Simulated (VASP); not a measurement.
# BiTeI in VASP: a series of runs

BiTeI is run at these levels: r2SCAN; tasks: single point.

Program: VASP 6.6.1. These are calculated values, not measurements. Logs are shortened: lines on timing, memory, paths and dates and some standing lists are left out, and cuts for length are marked.

### 1 The cell of the first run

The cell holds a slab with vacuum, 3 atoms: a = 4.402 Å, b = 4.402 Å, c = 30.795 Å, α = 90.00°, β = 90.00°, γ = 120.00°.

### 2 Single point, r2SCAN

Input file POSCAR:

```
BiTeI
1.0
    4.4018411443      0.0000000000      0.0000000000
   -2.2009205721      3.8121062544      0.0000000000
    0.0000000000      0.0000000000     30.7952756536
Bi Te I
1 1 1
Direct
    0.0000000000      0.0000000000      0.2962930914
    0.3333333333      0.6666666667      0.3512277725
    0.6666666667      0.3333333333      0.2292369967
```

Input file INCAR.step1:

```
SYSTEM = BiTeI
PREC = Accurate
ENCUT = 440
ISMEAR = 0
SIGMA = 0.01
LREAL = .FALSE.
LASPH = .TRUE.
NELM = 120
LDIPOL = .TRUE.
IDIPOL = 3
DIPOL = 0.5 0.5 0.292
NBANDS = 21
GGA = PE
ALGO = Normal
EDIFF = 1E-5
LWAVE = .TRUE.
LCHARG = .FALSE.
GGA_COMPAT = .FALSE.
NELMDL = -8
```

Input file INCAR.step2:

```
SYSTEM = BiTeI
PREC = Accurate
ENCUT = 440
EDIFF = 1E-6
ISMEAR = 0
SIGMA = 0.01
LREAL = .FALSE.
LASPH = .TRUE.
NELM = 120
ALGO = Normal
ISIF = 2
LWAVE = .FALSE.
LCHARG = .FALSE.
LDIPOL = .TRUE.
IDIPOL = 3
DIPOL = 0.5 0.5 0.292
METAGGA = R2SCAN
LMIXTAU = .TRUE.
NBANDS = 21
ISTART = 1
GGA_COMPAT = .FALSE.
```

Input file KPOINTS:

```
Automatic mesh
0
G
  6 6 1
  0 0 0
```

Potentials or basis: VASP PAW PBE potentials, release 64 (Bi_d, Te, I).

Command:

```console
$ cat potpaw_PBE.64/Bi_d/POTCAR potpaw_PBE.64/Te/POTCAR potpaw_PBE.64/I/POTCAR > POTCAR
$ cp INCAR.step1 INCAR
$ mpirun -np 1 vasp_std > vasp.out
$ cp INCAR.step2 INCAR
$ mpirun -np 1 vasp_std > vasp.out
```

OUTCAR:

```text
SYSTEM = BiTeI
   PREC = Accurate
   ENCUT = 440
   EDIFF = 1E-6
   ISMEAR = 0
   LREAL = .FALSE.
   LASPH = .TRUE.
   NELM = 120
   ISIF = 2
   METAGGA = R2SCAN
   ISTART = 1

 ion  position               nearest neighbor table
   1  0.000  0.000  0.296-   2 3.05   2 3.05   2 3.05   3 3.27   3 3.27   3 3.27
   2  0.333  0.667  0.351-   1 3.05   1 3.05   1 3.05
   3  0.667  0.333  0.229-   1 3.27   1 3.27   1 3.27

  LATTYP: Found a hexagonal cell.
 ALAT       =     4.4018411443
 C/A-ratio  =     6.9959988659

  Lattice vectors:

 A1 = (   4.4018411443,   0.0000000000,   0.0000000000)
 A2 = (  -2.2009205721,   3.8121062544,   0.0000000000)
 A3 = (   0.0000000000,   0.0000000000,  30.7952756536)

Analysis of symmetry for initial positions (statically):
=====================================================================
 Subroutine PRICEL returns:
 Original cell was already a primitive cell.

 Routine SETGRP: Setting up the symmetry group for a
 hexagonal supercell.

 Subroutine GETGRP returns: Found  6 space group operations
 (whereof  6 operations were pure point group operations)
 out of a pool of 24 trial point group operations.

The static configuration has the point symmetry C_3v.

Analysis of symmetry for dynamics (positions and initial velocities):
=====================================================================
 Subroutine PRICEL returns:
 Original cell was already a primitive cell.

 Routine SETGRP: Setting up the symmetry group for a
 hexagonal supercell.

 Subroutine GETGRP returns: Found  6 space group operations
 (whereof  6 operations were pure point group operations)
 out of a pool of 24 trial point group operations.

The dynamic configuration has the point symmetry C_3v.

 Subroutine INISYM returns: Found  6 space group operations
 (whereof  6 operations are pure point group operations),
 and found     1 'primitive' translations

----------------------------------------------------------------------------------------

                                     Primitive cell

  volume of cell :     516.7535

  direct lattice vectors                    reciprocal lattice vectors
     4.401841144  0.000000000  0.000000000     0.227177667  0.131161087  0.000000000
    -2.200920572  3.812106254  0.000000000     0.000000000  0.262322174  0.000000000
     0.000000000  0.000000000 30.795275654     0.000000000  0.000000000  0.032472513

  length of vectors
     4.401841144  4.401841144 30.795275654     0.262322174  0.262322174  0.032472513

  position of ions in fractional coordinates (direct lattice)
     0.000000000  0.000000000  0.296293091
     0.333333333  0.666666667  0.351227773
     0.666666667  0.333333333  0.229236997

  ion indices of the primitive-cell ions
   primitive index   ion index
                 1           1
                 2           2
                 3           3

----------------------------------------------------------------------------------------

 KPOINTS: Automatic mesh

Automatic generation of k-mesh.
 Grid dimensions read from file:
 generate k-points for:    6    6    1

 Generating k-lattice:

  Cartesian coordinates                     Fractional coordinates (reciprocal lattice)
     0.037862944  0.021860181  0.000000000     0.166666667  0.000000000  0.000000000
     0.000000000  0.043720362  0.000000000     0.000000000  0.166666667  0.000000000
     0.000000000  0.000000000  0.032472513     0.000000000  0.000000000  1.000000000

  Length of vectors
     0.043720362  0.043720362  0.032472513

  Shift w.r.t. Gamma in fractional coordinates (k-lattice)
     0.000000000  0.000000000  0.000000000

 Subroutine IBZKPT returns following result:
 ===========================================

 Found      7 irreducible k-points:

 Following reciprocal coordinates:
            Coordinates               Weight
  0.000000  0.000000  0.000000      1.000000
  0.166667 -0.000000  0.000000      6.000000
  0.333333  0.000000  0.000000      6.000000
  0.500000 -0.000000  0.000000      3.000000
  0.166667  0.166667  0.000000      6.000000
  0.333333  0.166667  0.000000     12.000000
  0.333333  0.333333  0.000000      2.000000
   k-points           NKPTS =      7   k-points in BZ     NKDIM =      7   number of bands    NBANDS=     21
   number of dos      NEDOS =    301   number of ions     NIONS =      3
   total plane-waves  NPLWV = 194400
   dimension x,y,z NGX =    30 NGY =   30 NGZ =  216
   dimension x,y,z NGXF=    60 NGYF=   60 NGZF=  432
   ions per type =               1   1   1
   NGX,Y,Z   is equivalent  to a cutoff of  11.33, 11.33, 11.66 a.u.
   NGXF,Y,Z  is equivalent  to a cutoff of  22.66, 22.66, 23.32 a.u.
 SYSTEM =  BiTeI
   PREC   = accura    normal or accurate (medium, high low for compatibility)
   ISTART =      1    job   : 0-new  1-cont  2-samecut
   ICHARG =      0    charge: 1-file 2-atom 10-const
   ISPIN  =      1    spin polarized calculation?
   LNONCOLLINEAR =      F non collinear calculations
   LSORBIT =      F    spin-orbit coupling
   LASPH  =      T    aspherical Exc in radial PAW
   ENCUT  =  440.0 eV  32.34 Ry    5.69 a.u.   7.53  7.53 52.67*2*pi/ulx,y,z
   NELM   =    120;   NELMIN=  2; NELMDL=  0     # of ELM steps
   EDIFF  = 0.1E-05   stopping-criterion for ELM
   LREAL  =      F    real-space projection
[... 7 lines left out ...]
   TEBEG  =    0.0;   TEEND  =   0.0 temperature during run
   PSTRESS=    0.0 pullay stress
   NELECT =      28.0000    total number of electrons
   NUPDOWN=      -1.0000    fix difference up-down
   EMIN   =  10.00;   EMAX   =-10.00  energy-range for DOS
   EFERMI =   0.00;   METHOD = LEGACY
   ISMEAR =     0;   SIGMA  =   0.01  broadening in eV -4-tet -1-fermi 0-gaus
   EFERMI_NEDOS =   21; number of points for ismear=-14 and -15
   IALGO  =     38    algorithm
   IMIX   =      4    mixing-type and parameters
     AMIX     =   0.40;   BMIX     =  1.00
     AMIX_MAG =   1.60;   BMIX_MAG =  1.00
  volume/ion in A,a.u.               =     172.25      1162.41
  Fermi-wavevector in a.u.,A,eV,Ry     =   0.619488  1.170663  5.221448  0.383766
  Thomas-Fermi vector in A             =   1.678303
   LORBIT       =      0    0 simple, 1 ext, 2 COOP (PROOUT), +10 PAW based schemes
   METAGGA = R2SCAN    functional components
   LHFCALC =     F    Hartree Fock is set to
   AEXX    =    0.0000 exact exchange contribution
   IVDW    =     0    specifies the selected vdW correction
   LEPSILON=     F    determine dielectric tensor
   LRPA    =     F    only Hartree local field effects (RPA)
 non-spin polarized calculation
 Gauss-broadening in eV      SIGMA  =   0.01
  energy-cutoff  :      440.00
  volume of cell :      516.75
 maximum number of plane-waves:     10913
   NGX = 15   NGY = 15   NGZ =105

 number of electron      28.0000011 magnetization

 dipolmoment           0.000000      0.000000     -0.035888 electrons x Angstroem

 Free energy of the ion-electron system (eV)
  ---------------------------------------------------
  ext. energy  EPLUGINS =         0.00000000
  ---------------------------------------------------
  free energy    TOTEN  =      -109.65496643 eV

  energy without entropy =     -109.65496643  energy(sigma->0) =     -109.65496643

 E-fermi :  -3.8571     XC(G=0):  -2.2423

 val. band max:       -3.9251615247   @ k =   0.1667  -0.0000   0.0000
 cond. band min:      -2.0774662571   @ k =   0.0000   0.0000   0.0000
 fundamental gap:      1.8476952676
 Fermi energy:        -3.8570853653

 k-point     1 :       0.0000    0.0000    0.0000
  band No.  band energies     occupation
      1     -27.1085      2.00000
      2     -27.1085      2.00000
      3     -27.1007      2.00000
      4     -27.0953      2.00000
      5     -27.0953      2.00000
      6     -16.9108      2.00000
[... 13 lines left out ...]
     20       2.2636      0.00000
     21       2.7522      0.00000

 k-point     2 :       0.1667   -0.0000    0.0000
  band No.  band energies     occupation
      1     -27.1113      2.00000
      2     -27.1064      2.00000
      3     -27.0990      2.00000
      4     -27.0960      2.00000
      5     -27.0943      2.00000
      6     -16.7083      2.00000
[... 13 lines left out ...]
     20       2.5844      0.00000
     21       2.6917      0.00000

 k-point     3 :       0.3333    0.0000    0.0000
  band No.  band energies     occupation
      1     -27.1174      2.00000
      2     -27.1043      2.00000
      3     -27.0995      2.00000
      4     -27.0929      2.00000
      5     -27.0904      2.00000
      6     -16.1991      2.00000
[... 13 lines left out ...]
     20       3.3091      0.00000
     21       3.4672      0.00000

 k-point     4 :       0.5000   -0.0000    0.0000
  band No.  band energies     occupation
      1     -27.1205      2.00000
      2     -27.1040      2.00000
      3     -27.1005      2.00000
      4     -27.0906      2.00000
      5     -27.0877      2.00000
      6     -15.8539      2.00000
[... 13 lines left out ...]
     20       4.1752      0.00000
     21       4.3485      0.00000

 k-point     5 :       0.1667    0.1667    0.0000
  band No.  band energies     occupation
      1     -27.1144      2.00000
      2     -27.1058      2.00000
      3     -27.0970      2.00000
      4     -27.0968      2.00000
      5     -27.0912      2.00000
      6     -16.3475      2.00000
[... 13 lines left out ...]
     20       3.0769      0.00000
     21       3.1672      0.00000

 k-point     6 :       0.3333    0.1667    0.0000
  band No.  band energies     occupation
      1     -27.1175      2.00000
      2     -27.1063      2.00000
      3     -27.0980      2.00000
      4     -27.0925      2.00000
      5     -27.0890      2.00000
      6     -15.8820      2.00000
[... 13 lines left out ...]
     20       3.8790      0.00000
     21       4.1523      0.00000

 k-point     7 :       0.3333    0.3333    0.0000
  band No.  band energies     occupation
      1     -27.1148      2.00000
      2     -27.1097      2.00000
      3     -27.0930      2.00000
      4     -27.0927      2.00000
      5     -27.0925      2.00000
      6     -15.7260      2.00000
[... 13 lines left out ...]
     20       3.7653      0.00000
     21       4.3196      0.00000

------------------------ aborting loop because EDIFF is reached ----------------------------------------

 vacuum level on the upper side and lower side of the slab       (xc-potential included)        -0.184         0.185

  FORCE on cell =-STRESS in cart. coord.  units (eV):
  Direction    XX          YY          ZZ          XY          YZ          ZX
  --------------------------------------------------------------------------------------
  -------------------------------------------------------------------------------------
  Total       -0.0340810     -0.0340810      0.0178682     -0.0000000     -0.0000000      0.0000000
  in kB       -0.1056671     -0.1056671      0.0553998     -0.0000000     -0.0000000      0.0000000
  external PRESSURE =      -0.0519781 kB  Pullay stress =       0.0000000 kB

 VOLUME and BASIS-vectors are now :
 -----------------------------------------------------------------------------
  energy-cutoff  :      440.00
  volume of cell :      516.75
      direct lattice vectors                 reciprocal lattice vectors
     4.401841144  0.000000000  0.000000000     0.227177667  0.131161087  0.000000000
    -2.200920572  3.812106254  0.000000000     0.000000000  0.262322174  0.000000000
     0.000000000  0.000000000 30.795275654     0.000000000  0.000000000  0.032472513

 POSITION                                       TOTAL-FORCE (eV/Angst)
 -----------------------------------------------------------------------------------
      0.00000      0.00000      9.12443         0.000000     -0.000000     -0.009869
     -0.00000      2.54140     10.81616        -0.000000      0.000000      0.011707
      2.20092      1.27070      7.05942        -0.000000      0.000000     -0.001838
 -----------------------------------------------------------------------------------
    total drift:                                0.000000     -0.000000      0.000106

  FREE ENERGIE OF THE ION-ELECTRON SYSTEM (eV)
  ---------------------------------------------------
  free  energy   TOTEN  =      -109.6549664326 eV

  energy  without entropy=     -109.6549664326  energy(sigma->0) =     -109.65496643

 vacuum level on the upper side and lower side of the slab         1.983         2.359
```

Run time: 11 min. Hardware: 1 thread of Intel Xeon (Emerald Rapids), shared host; peak memory 0.54 GiB.

What came out:

- Free energy: -109.6550 eV
- Largest force: 0.012 eV/Å
- Band gap on the k mesh: 1.85 eV (least direct gap 2.24 eV)

Forces in eV/Å, atoms in the order of the input:
```
Bi   0.000  0.000 -0.010
Te   0.000  0.000  0.012
I    0.000  0.000 -0.002
```

Caveat: the PAW data sets were made with another functional, which shifts forces and pressure a little; spin-orbit coupling is left out, which moves the levels of the heavy elements.

(Continued in part 2 of 2.)
